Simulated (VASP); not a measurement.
A run of VASP 6.6.1:

File INCAR:

```
PREC = Accurate
ENCUT = 520
EDIFF = 1E-7
ISMEAR = 0
SIGMA = 0.1
LREAL = F
LASPH = T
NELM = 150
ALGO = Normal
ISIF = 2
LWAVE = F
LCHARG = F
ISPIN = 2
MAGMOM = 3 3 3 3 0
LORBIT = 11
LMAXMIX = 4
GGA = PE
NBANDS = 34
```

Contents of KPOINTS:

```
Automatic mesh
0
Gamma
  6 6 4
```

File POSCAR:

```
Co4F
1.0
    4.0176483000      0.0000000000      0.0000000000
   -2.0088241500      3.4793854900      0.0000000000
    0.0000000000      0.0000000000      4.6686113100
Co F
4 1
Direct
    0.5000000000      0.0000000000      0.5000000000
    0.0000000000      0.5000000000      0.5000000000
    0.5000000000      0.5000000000      0.5000000000
    0.0000000000      0.0000000000      0.0000000000
    0.0000000000      0.0000000000      0.5000000000
```

Potentials or basis: VASP PAW PBE potentials, release 64 (Co, F).

Command:

```bash
$ cat potpaw_PBE.64/Co/POTCAR potpaw_PBE.64/F/POTCAR > POTCAR
$ mpirun -np 1 vasp_std > vasp.out
```

Hardware: 1 thread of Intel(R) Xeon(R) Platinum 8488C (Sapphire Rapids) (shared host).

**Question.** Estimate the wall time of this run.

**Answer.** Run time: 2.8 min on 1 thread of Intel(R) Xeon(R) Platinum 8488C (Sapphire Rapids), with other jobs on the host, peak memory 0.24 GiB. Counts: scf iterations 26, k points 21.
